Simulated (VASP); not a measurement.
# Be3Mo (Fm-3m) in VASP: a series of runs, part 2 of 2

VASP 6.6.1. Earlier steps stand in the parts before.

## 3. Relaxation of cell and atoms, PBE

This run uses another cell than the first one, of 10.70 Å³/atom.

File INCAR:

```
ALGO     = Normal         # electronic algorithm
EDIFF    = 1E-7           # SCF threshold, eV
EDIFFG   = -0.04          # ionic threshold
ENCUT    = 600            # plane-wave cutoff, eV
GGA      = PE             # functional
GGA_COMPAT= False        
IBRION   = 2              # ionic algorithm
ISIF     = 3              # what is computed and relaxed
ISMEAR   = 0              # smearing method
LASPH    = True           # aspherical terms in the spheres
LCHARG   = False          # write CHGCAR
LREAL    = False          # projectors in reciprocal space
LWAVE    = False          # write WAVECAR
NELM     = 120            # most SCF steps
NELMIN   = 4            
NSW      = 90             # ionic steps
PREC     = Accurate       # precision mode
SIGMA    = 0.1            # smearing width, eV
```

File KPOINTS:

```
k-points
0
Gamma
  6 6 6
```

File POSCAR:

```
Be3Mo
1.0
    0.0000000000      2.7766035056      2.7766035056
    2.7766035056      0.0000000000      2.7766035056
    2.7766035056      2.7766035056      0.0000000000
Be Mo
3 1
Direct
    0.5000000000      0.5000000000      0.5000000000
    0.2500000000      0.2500000000      0.2500000000
    0.7500000000      0.7500000000      0.7500000000
    0.0000000000      0.0000000000      0.0000000000
```

Potentials or basis: VASP PAW PBE potentials, release 64 (Be, Mo_sv).

Run with:

```sh
$ cat potpaw_PBE.64/Be/POTCAR potpaw_PBE.64/Mo_sv/POTCAR > POTCAR
$ mpirun -np 1 vasp_std > vasp.out
```

OUTCAR:

```text
EDIFF = 1E-7
   EDIFFG = -0.04
   ENCUT = 600
   GGA = PE
   IBRION = 2
   ISIF = 3
   ISMEAR = 0
   LASPH = True
   LREAL = False
   NELM = 120
   NELMIN = 4
   NSW = 90
   PREC = Accurate

 ion  position               nearest neighbor table
   1  0.500  0.500  0.500-   4 2.78   4 2.78   4 2.78   4 2.78   4 2.78   4 2.78
   2  0.250  0.250  0.250-   4 2.40   4 2.40   4 2.40   4 2.40
   3  0.750  0.750  0.750-   4 2.40   4 2.40   4 2.40   4 2.40
   4  0.000  0.000  0.000-   3 2.40   3 2.40   3 2.40   2 2.40   3 2.40   2 2.40   2 2.40   2 2.40
                             1 2.78   1 2.78   1 2.78   1 2.78   1 2.78   1 2.78

  LATTYP: Found a face centered cubic cell.
 ALAT       =     5.5532070112

  Lattice vectors:

 A1 = (   0.0000000000,   2.7766035056,   2.7766035056)
 A2 = (   2.7766035056,   0.0000000000,   2.7766035056)
 A3 = (   2.7766035056,   2.7766035056,   0.0000000000)

Analysis of symmetry for initial positions (statically):
=====================================================================
 Subroutine PRICEL returns:
 Original cell was already a primitive cell.

 Routine SETGRP: Setting up the symmetry group for a
 face centered cubic supercell.

 Subroutine GETGRP returns: Found 48 space group operations
 (whereof 48 operations were pure point group operations)
 out of a pool of 48 trial point group operations.

The static configuration has the point symmetry O_h .

Analysis of symmetry for dynamics (positions and initial velocities):
=====================================================================
 Subroutine PRICEL returns:
 Original cell was already a primitive cell.

 Routine SETGRP: Setting up the symmetry group for a
 face centered cubic supercell.

 Subroutine GETGRP returns: Found 48 space group operations
 (whereof 48 operations were pure point group operations)
 out of a pool of 48 trial point group operations.

The dynamic configuration has the point symmetry O_h .

 Subroutine INISYM returns: Found 48 space group operations
 (whereof 48 operations are pure point group operations),
 and found     1 'primitive' translations

----------------------------------------------------------------------------------------
[... 106 lines left out ...]
   IMIX   =      4    mixing-type and parameters
     AMIX     =   0.40;   BMIX     =  1.00
     AMIX_MAG =   1.60;   BMIX_MAG =  1.00
  volume/ion in A,a.u.               =      10.70        72.23
  Fermi-wavevector in a.u.,A,eV,Ry     =   1.270265  2.400453 21.953992  1.613573
  Thomas-Fermi vector in A             =   2.403262
   LORBIT       =      0    0 simple, 1 ext, 2 COOP (PROOUT), +10 PAW based schemes
   GGA     = PE    functional components
   LHFCALC =     F    Hartree Fock is set to
   AEXX    =    0.0000 exact exchange contribution
   IVDW    =     0    specifies the selected vdW correction
   LEPSILON=     F    determine dielectric tensor
   LRPA    =     F    only Hartree local field effects (RPA)
 conjugate gradient relaxation of ions
 non-spin polarized calculation
 Gauss-broadening in eV      SIGMA  =   0.10
  energy-cutoff  :      600.00
  volume of cell :       42.81
 maximum number of plane-waves:      1459
   NGX = 15   NGY = 15   NGZ = 15

--------------------------------------- Ionic step        1  -------------------------------------------

 number of electron      19.9999999 magnetization

 Free energy of the ion-electron system (eV)
  ---------------------------------------------------
  ext. energy  EPLUGINS =         0.00000000
  ---------------------------------------------------
  free energy    TOTEN  =       -21.34258404 eV

  energy without entropy =      -21.31294481  energy(sigma->0) =      -21.32776443

------------------------ aborting loop because EDIFF is reached ----------------------------------------

  FORCE on cell =-STRESS in cart. coord.  units (eV):
  Direction    XX          YY          ZZ          XY          YZ          ZX
  --------------------------------------------------------------------------------------
  -------------------------------------------------------------------------------------
  Total       -1.8638326     -1.8638326     -1.8638326      0.0000000      0.0000000     -0.0000000
  in kB      -69.7502678    -69.7502678    -69.7502678      0.0000000      0.0000000     -0.0000000
  external PRESSURE =     -69.7502678 kB  Pullay stress =       0.0000000 kB
[... 63 lines left out ...]
--------------------------------------- Ionic step        3  -------------------------------------------

 number of electron      20.0000000 magnetization

 Free energy of the ion-electron system (eV)
  ---------------------------------------------------
  ext. energy  EPLUGINS =         0.00000000
  ---------------------------------------------------
  free energy    TOTEN  =       -21.39071540 eV

  energy without entropy =      -21.36502615  energy(sigma->0) =      -21.37787077

 E-fermi :   8.5671     XC(G=0): -11.5294

 val. band max:        8.5164639693   @ k =   0.5000   0.3333   0.0000
 cond. band min:       8.6483513398   @ k =   0.5000   0.3333   0.0000
 fundamental gap:      0.1318873706
 Fermi energy:         8.5670823221

 k-point     1 :       0.0000    0.0000    0.0000
  band No.  band energies     occupation
      1     -51.7636      2.00000
      2     -25.9349      2.00000
      3     -25.9349      2.00000
      4     -25.9349      2.00000
      5      -0.8808      2.00000
      6       5.1537      2.00000
      7       5.1537      2.00000
      8       5.1537      2.00000
      9       7.9962      2.00000
     10       7.9962      2.00000
     11      10.7302      0.00000
     12      10.7302      0.00000
     13      10.7302      0.00000
     14      14.4214      0.00000
[... 284 lines left out ...]
  FREE ENERGIE OF THE ION-ELECTRON SYSTEM (eV)
  ---------------------------------------------------
  free  energy   TOTEN  =       -21.3907153986 eV

  energy  without entropy=      -21.3650261452  energy(sigma->0) =      -21.37787077

 reached required accuracy - stopping structural energy minimisation
```

CONTCAR:

```text
Be3Mo
   1.00000000000000
     0.0000000000000000    2.7298584876368879    2.7298584876368879
     2.7298584876368879    0.0000000000000000    2.7298584876368879
     2.7298584876368879    2.7298584876368879   -0.0000000000000000
  Be              Mo
     3     1
Direct
     0.5000000000000000    0.5000000000000000    0.5000000000000000
     0.2500000000000000    0.2500000000000000    0.2500000000000000
     0.7500000000000000    0.7500000000000000    0.7500000000000000
     0.0000000000000000    0.0000000000000000    0.0000000000000000

  0.00000000E+00  0.00000000E+00  0.00000000E+00
  0.00000000E+00  0.00000000E+00  0.00000000E+00
  0.00000000E+00  0.00000000E+00  0.00000000E+00
  0.00000000E+00  0.00000000E+00  0.00000000E+00
```

Run time: 37 s. Hardware: 1 thread of Intel Xeon (Emerald Rapids), shared host; peak memory 0.19 GiB.

What came out:

* Free energy: -21.3907 eV
* Relaxed volume: 10.17 Å³/atom
* Relaxed cell: a = 3.861 Å, b = 3.861 Å, c = 3.861 Å, α = 60.00°, β = 60.00°, γ = 60.00°
* Space group after relaxing (to 0.1 Å): Fm-3m (No. 225)
* Energy gained by relaxing: 12.0 meV/atom
* Ionic steps: 3
* Pressure after relaxing: 0.0 GPa
* Band gap on the k mesh: zero (bands 10 and 11 overlap by 0.21 eV)

The path:
```
step  energy change (eV)  largest force (eV/Å)  pressure (GPa)  volume (Å³)
   1              0.0000                0.0000           -6.98        42.81
   2             -0.0423                0.0000            2.70        39.99
   3             -0.0481                0.0000            0.00        40.69
```

Final structure:
```
Be Mo
1.0
     0.00000    2.72986    2.72986
     2.72986    0.00000    2.72986
     2.72986    2.72986    0.00000
Be Mo
3 1
Direct
  0.50000 0.50000 0.50000
  0.25000 0.25000 0.25000
  0.75000 0.75000 0.75000
  0.00000 0.00000 0.00000
```

## 4. Single point, PBE

This run uses another cell than the first one, of 10.14 Å³/atom.

File INCAR:

```
PREC = Accurate
ENCUT = 600
EDIFF = 1E-6
ISMEAR = 0
SIGMA = 0.1
LREAL = F
LASPH = T
NELM = 120
ALGO = Normal
ISIF = 2
LWAVE = F
LCHARG = F
GGA = PE
NBANDS = 18
GGA_COMPAT = F
```

File KPOINTS:

```
Automatic mesh
0
Gamma
  14 14 14
```

File POSCAR:

```
Be3Mo
1.0
    0.0000000000      2.7271980130      2.7271980130
    2.7271980130      0.0000000000      2.7271980130
    2.7271980130      2.7271980130      0.0000000000
Be Mo
3 1
Direct
    0.5000000000      0.5000000000      0.5000000000
    0.2500000000      0.2500000000      0.2500000000
    0.7500000000      0.7500000000      0.7500000000
    0.0000000000      0.0000000000      0.0000000000
```

Run with:

```sh
$ cat potpaw_PBE.64/Be/POTCAR potpaw_PBE.64/Mo_sv/POTCAR > POTCAR
$ mpirun -np 1 vasp_std > vasp.out
```

Run time: 37 s. Hardware: 1 thread of Intel Xeon 8481C, shared host; peak memory 0.24 GiB.

The run converged. Its results:

```yaml
Free_energy: -21.4345 eV
Pressure: 0.2 GPa
Band_gap_on_the_k_mesh: zero (bands 10 and 11 overlap by 0.33 eV)
```

Levels at points of the mesh, in eV from the Fermi level:
```
           k point  band 6  band 7  band 8  band 9  band 10  band 11  band 12  band 13  band 14  band 15
(0.00, 0.00, 0.00)   -3.47   -3.47   -3.47   -0.62    -0.62     2.11     2.11     2.11     5.83     8.01
(0.50, 0.00, 0.00)   -5.96   -3.64   -3.64   -0.14    -0.14     0.13     2.38     2.38     4.03     6.40
(0.50, 0.50, 0.00)   -4.72   -4.05   -2.25   -2.25    -0.15    -0.15     0.34     0.74     6.32     8.69
```

## 5. Single point, PBE

This run uses another cell than the first one, of 10.70 Å³/atom.

File INCAR:

```
  PREC = Accurate
  ENCUT = 600
  EDIFF = 1E-6
  ISMEAR = 0
  SIGMA = 0.1
  LREAL = F
  LASPH = T
  NELM = 120
  ALGO = Normal
  ISIF = 2
  LWAVE = F
  LCHARG = T
  GGA = PE
  LELF = T
  LVHAR = T
  NBANDS = 18
  GGA_COMPAT = F
```

File KPOINTS:

```
Automatic mesh
0
Gamma
  6 6 6
```

File POSCAR:

```
Be3Mo
1.0
    0.0000000000      2.7766035056      2.7766035056
    2.7766035056      0.0000000000      2.7766035056
    2.7766035056      2.7766035056      0.0000000000
Be Mo
3 1
Direct
    0.5000000000      0.5000000000      0.5000000000
    0.2500000000      0.2500000000      0.2500000000
    0.7500000000      0.7500000000      0.7500000000
    0.0000000000      0.0000000000      0.0000000000
```

Run with:

```sh
$ cat potpaw_PBE.64/Be/POTCAR potpaw_PBE.64/Mo_sv/POTCAR > POTCAR
$ mpirun -np 1 vasp_std > vasp.out
```

It took 8.1 s on 1 thread of Intel Xeon 8481C, shared host; peak memory 0.18 GiB.

The run converged. Its results:

- Free energy: -21.3426 eV
- Pressure: -7.0 GPa
- Band gap on the k mesh: zero (bands 10 and 11 overlap by 0.22 eV)

Levels at points of the mesh, in eV from the Fermi level:
```tsv
k point	band 7	band 8	band 9	band 10	band 11	band 12	band 13	band 14
(0.00, 0.00, 0.00)	-3.20	-3.20	-0.51	-0.51	2.17	2.17	2.17	5.51
(0.50, 0.00, 0.00)	-3.35	-3.35	-0.07	-0.07	0.13	2.37	2.37	3.85
(0.50, 0.50, 0.00)	-3.82	-2.10	-2.10	-0.09	-0.09	0.38	0.68	5.92
```

Caveat: the cell stands under tension.

## 6. The runs side by side

```tsv
task	cell	k mesh	gap on the mesh (eV)	pressure (GPa)
single point	a = 3.860 Å, angles 60.0°, 4 atoms	6 × 6 × 6	none	0.1
relaxation of cell and atoms	relaxed from a = 3.927 Å, angles 60.0°, 4 atoms	6 × 6 × 6	none	0.0
single point	a = 3.857 Å, angles 60.0°, 4 atoms	14 × 14 × 14	none	0.2
single point	a = 3.927 Å, angles 60.0°, 4 atoms	6 × 6 × 6	none	-7.0
```

Alike in all rows: level PBE; potentials or basis VASP PAW PBE potentials, release 64 (Be, Mo_sv); no spin polarisation; cutoff (eV) 600; smearing gaussian 0.1 eV.

Caveats: the cell stands under tension (at least some runs).

Absolute energies hang on the potentials; compare differences alone.

The gap in the log of VASP goes by the Fermi energy; the results here count the filled bands.